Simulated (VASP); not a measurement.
# Si16O (a cell with a defect) in VASP: a series of runs, part 2 of 2

VASP 6.6.1. The steps go on from the part before.

**3. Single point, LDA, collinear spin, ferromagnetic start**

The input, INCAR:

```
ALGO = Normal
EDIFF = 1E-6
ENCUT = 520
GGA = CA
ISIF = 2
ISMEAR = -1
ISPIN = 2
LASPH = True
LCHARG = False
LORBIT = 11
LREAL = Auto
LWAVE = False
MAGMOM = 0 0 0 0 0 0 0 0 0 0 0 0 0 0 0 0 1
NBANDS = 53
NELM = 150
PREC = Accurate
SIGMA = 0.05
```

The input, KPOINTS:

```
k-points
0
Gamma
  2 2 2
```

The input, POSCAR:

```
Si16O
1.0
    0.0000000000      5.4300000000      5.4300000000
    5.4300000000      0.0000000000      5.4300000000
    5.4300000000      5.4300000000      0.0000000000
Si O
16 1
Direct
   -0.0014548803      0.0756169429     -0.0770902394
    0.1084714549      0.0727992634      0.1430755064
   -0.0305340700     -0.0166114180      0.5409023941
    0.1568416206      0.1749631676      0.5331952118
   -0.0322283610      0.5674953959      0.0389871087
    0.1712615101      0.6831031308      0.0950368324
   -0.0200828729      0.5363443831      0.4666574586
    0.0082872928      0.6472191529      0.7041252302
    0.4595027624     -0.0056537753     -0.0269613260
    0.6171731123      0.1348710866      0.0735819521
    0.5291804788      0.0073204420      0.4561233886
    0.5825782689      0.1534622468      0.6059300184
    0.5317034991      0.5339134438     -0.0046316759
    0.6053038674      0.6346408840      0.2072007366
    0.4092173112      0.4888489871      0.6028084715
    0.5803406998      0.6616114180      0.6395303867
    1.0540976059      0.3240423573      0.0437476980
```

Potentials or basis: VASP PAW LDA potentials, release 64 (Si, O).

Command:

```bash
cat potpaw_LDA.64/Si/POTCAR potpaw_LDA.64/O/POTCAR > POTCAR
mpirun -np 1 vasp_std > vasp.out
```

OUTCAR:

```text
EDIFF = 1E-6
   ENCUT = 520
   GGA = CA
   ISIF = 2
   ISMEAR = -1
   ISPIN = 2
   LASPH = True
   LORBIT = 11
   LREAL = Auto
   NELM = 150
   PREC = Accurate

 ion  position               nearest neighbor table
   1  0.999  0.076  0.923-   2 2.22  10 2.43   4 2.45   6 2.52
   2  0.108  0.073  0.143-  17 1.59   1 2.22   9 2.23   3 2.51   6 2.97
   3  0.969  0.983  0.541-   8 2.17  12 2.46   4 2.49   2 2.51
   4  0.157  0.175  0.533-   7 2.31  11 2.36   1 2.45   3 2.49
   5  0.968  0.567  0.039-  17 1.63   8 2.21  14 2.31   6 2.42
   6  0.171  0.683  0.095-  13 2.27   7 2.41   5 2.42   1 2.52   2 2.97
   7  0.980  0.536  0.467-   4 2.31   6 2.41   8 2.50  16 2.52
   8  0.008  0.647  0.704-   3 2.17   5 2.21   7 2.50  15 2.52
   9  0.460  0.994  0.973-   2 2.23  12 2.32  14 2.46  10 2.51
  10  0.617  0.135  0.074-  11 2.42   1 2.43   9 2.51  13 2.59
  11  0.529  0.007  0.456-  16 2.23  12 2.23   4 2.36  10 2.42
  12  0.583  0.153  0.606-  15 2.22  11 2.23   9 2.32   3 2.46
  13  0.532  0.534  0.995-   6 2.27  16 2.29  14 2.49  10 2.59
  14  0.605  0.635  0.207-   5 2.31   9 2.46  13 2.49  15 2.54
  15  0.409  0.489  0.603-  12 2.22  16 2.46   8 2.52  14 2.54
  16  0.580  0.662  0.640-  11 2.23  13 2.29  15 2.46   7 2.52
  17  0.054  0.324  0.044-   2 1.59   5 1.63

  LATTYP: Found a face centered cubic cell.
 ALAT       =    10.8600000000

  Lattice vectors:

 A1 = (   0.0000000000,   5.4300000000,   5.4300000000)
 A2 = (   5.4300000000,   0.0000000000,   5.4300000000)
 A3 = (   5.4300000000,   5.4300000000,   0.0000000000)

Analysis of symmetry for initial positions (statically):
=====================================================================
 Subroutine PRICEL returns:
 Original cell was already a primitive cell.

 Routine SETGRP: Setting up the symmetry group for a
 face centered cubic supercell.

 Subroutine GETGRP returns: Found  1 space group operations
 (whereof  1 operations were pure point group operations)
 out of a pool of 48 trial point group operations.

The static configuration has the point symmetry C_1 .

Analysis of symmetry for dynamics (positions and initial velocities):
=====================================================================
 Subroutine PRICEL returns:
 Original cell was already a primitive cell.

 Routine SETGRP: Setting up the symmetry group for a
 face centered cubic supercell.

 Subroutine GETGRP returns: Found  1 space group operations
 (whereof  1 operations were pure point group operations)
 out of a pool of 48 trial point group operations.

The dynamic configuration has the point symmetry C_1 .

Analysis of structural, dynamic, and magnetic symmetry:
=====================================================================
 Subroutine PRICEL returns:
 Original cell was already a primitive cell.

 Routine SETGRP: Setting up the symmetry group for a
 face centered cubic supercell.

 Subroutine GETGRP returns: Found  1 space group operations
 (whereof  1 operations were pure point group operations)
 out of a pool of 48 trial point group operations.

The overall configuration has the point symmetry C_1 .

 Subroutine INISYM returns: Found  1 space group operations
[... 119 lines left out ...]
   TEBEG  =    0.0;   TEEND  =   0.0 temperature during run
   PSTRESS=    0.0 pullay stress
   NELECT =      70.0000    total number of electrons
   NUPDOWN=      -1.0000    fix difference up-down
   EMIN   =  10.00;   EMAX   =-10.00  energy-range for DOS
   EFERMI =   0.00;   METHOD = LEGACY
   ISMEAR =    -1;   SIGMA  =   0.05  broadening in eV -4-tet -1-fermi 0-gaus
   EFERMI_NEDOS =   21; number of points for ismear=-14 and -15
   IALGO  =     38    algorithm
   IMIX   =      4    mixing-type and parameters
     AMIX     =   0.40;   BMIX     =  1.00
     AMIX_MAG =   1.60;   BMIX_MAG =  1.00
  volume/ion in A,a.u.               =      18.84       127.11
  Fermi-wavevector in a.u.,A,eV,Ry     =   0.986199  1.863645 13.232857  0.972588
  Thomas-Fermi vector in A             =   2.117562
   LORBIT       =     11    0 simple, 1 ext, 2 COOP (PROOUT), +10 PAW based schemes
   GGA     = CA    functional components
   LHFCALC =     F    Hartree Fock is set to
   AEXX    =    0.0000 exact exchange contribution
   IVDW    =     0    specifies the selected vdW correction
   LEPSILON=     F    determine dielectric tensor
   LRPA    =     F    only Hartree local field effects (RPA)
 spin polarized calculation
  energy-cutoff  :      520.00
  volume of cell :      320.21
 maximum number of plane-waves:      8646
 NGX is ok and might be reduce to    60

 number of electron      70.0000002 magnetization       0.0001591

 number of electron      70.0000002 magnetization      -0.0000619

 Free energy of the ion-electron system (eV)
  ---------------------------------------------------
  ext. energy  EPLUGINS =         0.00000000
  ---------------------------------------------------
  free energy    TOTEN  =       -97.98783101 eV

  energy without entropy =      -97.95753636  energy(sigma->0) =      -97.97268368

 E-fermi :   6.0298     XC(G=0):  -9.7884

 val. band max:        5.9734346095   @ k =   0.0000   0.5000   0.0000
 cond. band min:       6.0503670097   @ k =   0.0000   0.0000   0.0000
 fundamental gap:      0.0769324002
 Fermi energy:         6.0298176599

 spin component 1

 k-point     1 :       0.0000    0.0000    0.0000
  band No.  band energies     occupation
      1     -14.6762      1.00000
      2      -5.9032      1.00000
      3      -5.1742      1.00000
      4      -3.7817      1.00000
      5      -3.5171      1.00000
      6      -3.4697      1.00000
[... 389 lines left out ...]
     46       9.7464      0.00000
     47       9.8596      0.00000
 Fermi energy:         6.0298176599

 spin component 2

 k-point     1 :       0.0000    0.0000    0.0000
  band No.  band energies     occupation
      1     -14.6763      1.00000
      2      -5.9032      1.00000
      3      -5.1743      1.00000
      4      -3.7817      1.00000
      5      -3.5171      1.00000
      6      -3.4697      1.00000
[... 389 lines left out ...]
     46       9.7464      0.00000
     47       9.8596      0.00000
 [bands above 47 left out]

------------------------ aborting loop because EDIFF is reached ----------------------------------------

  FORCE on cell =-STRESS in cart. coord.  units (eV):
  Direction    XX          YY          ZZ          XY          YZ          ZX
  --------------------------------------------------------------------------------------
  -------------------------------------------------------------------------------------
  Total        1.6363964      1.6823214     -1.2586543     -6.3854446     -6.8449255      5.8237843
  in kB        8.1878449      8.4176345     -6.2977813    -31.9501012    -34.2491522     29.1397877
  external PRESSURE =       3.4358994 kB  Pullay stress =       0.0000000 kB

 VOLUME and BASIS-vectors are now :
 -----------------------------------------------------------------------------
  energy-cutoff  :      520.00
  volume of cell :      320.21
      direct lattice vectors                 reciprocal lattice vectors
     0.000000000  5.430000000  5.430000000    -0.092081031  0.092081031  0.092081031
     5.430000000  0.000000000  5.430000000     0.092081031 -0.092081031  0.092081031
     5.430000000  5.430000000  0.000000000     0.092081031  0.092081031 -0.092081031

 POSITION                                       TOTAL-FORCE (eV/Angst)
 -----------------------------------------------------------------------------------
      5.42200     10.43350      5.83270        -1.542000     -0.623019     -1.719949
      1.17220      1.36590      0.98430         0.424244      1.154879     -1.795465
      8.27690      8.20130     10.60400         0.570550     -2.272911      2.515633
      3.84530      3.74690      1.80170         0.312136      0.528757     -1.694454
      3.29320      5.46670      8.33650         1.010536      0.787608      0.098272
      4.22530      1.44600      4.63920         0.853005     -1.345607     -1.131170
[... 9 lines left out ...]
      7.06520      6.62390      6.74380        -1.930178      0.896355     -0.534387
      1.99710      0.53130      2.05330         1.497657      0.172618      1.328824
 -----------------------------------------------------------------------------------
    total drift:                               -0.001588     -0.001230      0.001409

  FREE ENERGIE OF THE ION-ELECTRON SYSTEM (eV)
  ---------------------------------------------------
  free  energy   TOTEN  =       -97.9878310075 eV

  energy  without entropy=      -97.9575363564  energy(sigma->0) =      -97.97268368

 total charge

# of ion       s       p       d       tot
------------------------------------------
    1        0.786   0.899   0.000   1.685
    2        0.759   0.975   0.000   1.734
    3        0.776   0.908   0.000   1.683
    4        0.764   0.904   0.000   1.668
    5        0.756   0.939   0.000   1.695
    6        0.765   0.918   0.000   1.683
[... 9 lines left out ...]
   16        0.766   0.915   0.000   1.680
   17        1.567   3.661   0.000   5.228
--------------------------------------------------
tot         13.873  18.310   0.000  32.184

 magnetization (x)

# of ion       s       p       d       tot
------------------------------------------
    1        0.000  -0.000   0.000   0.000
    2       -0.000  -0.000   0.000  -0.000
    3        0.000   0.000   0.000   0.000
    4        0.000   0.000   0.000   0.000
    5       -0.000  -0.000   0.000  -0.000
    6        0.000   0.000   0.000   0.000
[... 9 lines left out ...]
   16        0.000   0.000   0.000   0.000
   17       -0.000  -0.000   0.000  -0.000
--------------------------------------------------
tot          0.000  -0.000   0.000  -0.000
```

Wall time 8.8 min (1 thread of Intel Xeon Platinum 8488C (Sapphire Rapids), shared host); peak memory 0.48 GiB.

Results:

```yaml
Free_energy: -97.9878 eV
Pressure: 0.3 GPa
Largest_force: 3.438 eV/Å
Band_gap_on_the_k_mesh: 0.08 eV
Net_moment: 0.00 μB per cell
Valence_electrons_inside_the_program's_atomic_spheres: Si 1.69, 1.73, 1.68, 1.67, 1.70, 1.63, 1.74, 1.61, 1.65, 1.66 (each value once); O 5.23
```

Forces in eV/Å, atoms in the order of the input:
```
Si  -1.542 -0.623 -1.720
Si   0.424  1.155 -1.795
Si   0.571 -2.273  2.516
Si   0.312  0.529 -1.694
Si   1.011  0.788  0.098
Si   0.853 -1.346 -1.131
Si   1.013 -0.256  0.143
Si  -2.356 -0.001  0.398
Si  -0.059  2.468  0.489
Si   0.384 -0.106  0.784
Si  -0.333 -2.200  0.312
Si  -0.629  2.049  0.417
Si  -0.402  1.494 -0.822
Si  -0.003 -1.205 -0.542
Si   1.190 -1.540  1.754
Si  -1.930  0.896 -0.534
O    1.498  0.173  1.329
```

Stress tensor (GPa, compression positive):
```
 0.82 -3.20  2.91
-3.20  0.84 -3.42
 2.91 -3.42 -0.63
```

Caveat: the k points lie up to 0.50 Å⁻¹ apart; the atoms stand as in a frame of molecular dynamics.
